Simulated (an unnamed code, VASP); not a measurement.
## MoH2: VASP beside the unnamed code

```
H Mo
1.0
     2.83034    0.00000    0.00000
    -1.41517    2.45115    0.00000
     0.00000    0.00000    2.98403
H Mo
2 1
Direct
  0.33333 0.66667 0.50000
  0.66667 0.33333 0.50000
  0.00000 0.00000 0.00000
```

Change from the starting cell: species swapped into the ScB2 type (P6/mmm, No. 191).

Alike in both runs: task single point; functional PBE; k mesh 6 × 6 × 6; occupations gaussian, width 0.1 eV; collinear spin.

```csv
,VASP,unnamed code
version,VASP 6.6.1,unnamed code
potentials or method,"VASP PAW PBE potentials, release 64 (H, Mo_sv)","scalar-relativistic, plane waves, PAW"
plane-wave cutoff (eV),500,420
valence electrons in the cell,16,16
```

|  | VASP | unnamed code | unnamed code less VASP |
| --- | --- | --- | --- |
| gap on the k mesh at the Fermi level (eV) | none | none | - |
| pressure (GPa) | -0.1 | -0.2 | -0.16 |
| traceless stress, the component that is largest in VASP (GPa) | 0.02 | 0.07 | +0.047 |
| net moment per atom (μB) | 0.00 | 0.00 | -0.001 |

A gap of «none» marks a metal or a gap that the smearing closes. The unnamed code's warnings: seeded moment not kept.

The k mesh is coarse, so the values compare programs but aren't converged.

Time and hardware:

|  | VASP | unnamed code |
| --- | --- | --- |
| wall time | not given | 1.8 s |
| run on | 1 core | 1 thread |
| processor | Intel Xeon 8259CL | Intel Xeon 6975P-C (Granite Rapids) |
| launch command | `mpirun -np 1 vasp_std > vasp.out` | `dft run input.yaml --threads 1 --pin off --max-ram 2560MiB --backend cpu --events-out ev --progress --plain --runs-dir out` |

Each run was timed once on a shared host, so it is rough. A run may also have computed things that aren't shown. The unnamed code was a development build.
